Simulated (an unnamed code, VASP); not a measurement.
P: VASP beside the unnamed code

The input INCAR:

```
SYSTEM = P
  PREC = Accurate
  ENCUT = 520
  EDIFF = 1E-6
  ISMEAR = 0
  SIGMA = 0.05
  LREAL = .FALSE.
  LASPH = .TRUE.
  NELM = 60
  ALGO = Normal
  ISIF = 2
  LWAVE = .FALSE.
  LCHARG = .FALSE.
  GGA = PS
  NBANDS = 18
```

File KPOINTS:

```
Automatic mesh
0
G
  8 1 6
  0 0 0
```

POSCAR

```
P
1.0
    3.4157418011      0.0000000000      0.0000000000
    0.0000000000     36.2697370064      0.0000000000
    0.0000000000      0.0000000000      4.6143865565
P
4
Direct
    0.0000000000      0.9696876239      0.5826201324
    0.0000000000      0.0303123761      0.4173798676
    0.5000000000      0.0303123761      0.0826201324
    0.5000000000      0.9696876239      0.9173798676
```

Input for the unnamed code:

```yaml
crystal:
  lattice:
    - [3.4157418011, 0.0, 0.0]
    - [0.0, 36.2697370064, 0.0]
    - [0.0, 0.0, 4.6143865565]
  atoms:
    - { symbol: P, position: [0.0, 0.9696876239, 0.5826201324] }
    - { symbol: P, position: [0.0, 0.0303123761, 0.4173798676] }
    - { symbol: P, position: [0.5, 0.0303123761, 0.0826201324] }
    - { symbol: P, position: [0.5, 0.9696876239, 0.9173798676] }
basis:
  ecutwfc: 420
kpoints:
  mp_grid: { grid: [8, 1, 6] }
hamiltonian:
  xc: pbesol
scf:
  occupations: { method: gaussian, width: 0.05 }
output:
  forces: true
  stress: true
  eigenvalues: true
```

Change from the starting cell: strain +0.040 along x and y, +0.040 along z, atoms carried along.

Alike in both runs: task single point; functional PBEsol; k mesh 8 × 1 × 6; occupations gaussian, width 0.05 eV; no spin polarisation.

|  | VASP | unnamed code |
| --- | --- | --- |
| version | VASP 6.6.1 | unnamed code |
| potentials or method | VASP PAW PBE potentials, release 64 (P) | scalar-relativistic, plane waves, PAW |
| plane-wave cutoff (eV) | 520 | 420 |
| valence electrons in the cell | 20 | 20 |

The unnamed code gave:

| Quantity | Value |
| --- | --- |
| gap on the k mesh at the Fermi level (eV) | 0.84 |
| least direct gap on the mesh (eV) | 0.84 |
| rms of the force components (eV/Å) | 0.510 |

Which values does VASP return?

gap on the k mesh at the Fermi level (eV): 0.85; least direct gap on the mesh (eV): 0.85; rms of the force components (eV/Å): 0.521.

VASP's potentials were made for PBE, not for PBEsol. Atom by atom the forces differ by 0.011 eV/Å (rms over components).

Cost of the runs:

|  | VASP | unnamed code |
| --- | --- | --- |
| wall time | not given | 4 s |
| run on | 1 core | 2 threads |
| processor | Intel Xeon 6975P-C (Granite Rapids) | AMD EPYC 7R43 (Zen 3) |
| launch command | `mpirun -np 1 vasp_std > vasp.out` | `dft run input.yaml --threads 2 --pin off --max-ram 5120MiB --backend cpu --events-out ev --progress --plain --runs-dir out` |

Each time is that of a single run on a shared host, so it is rough. A run may also have computed things that aren't shown. The unnamed code was a development build. These times show the scale of the cost.
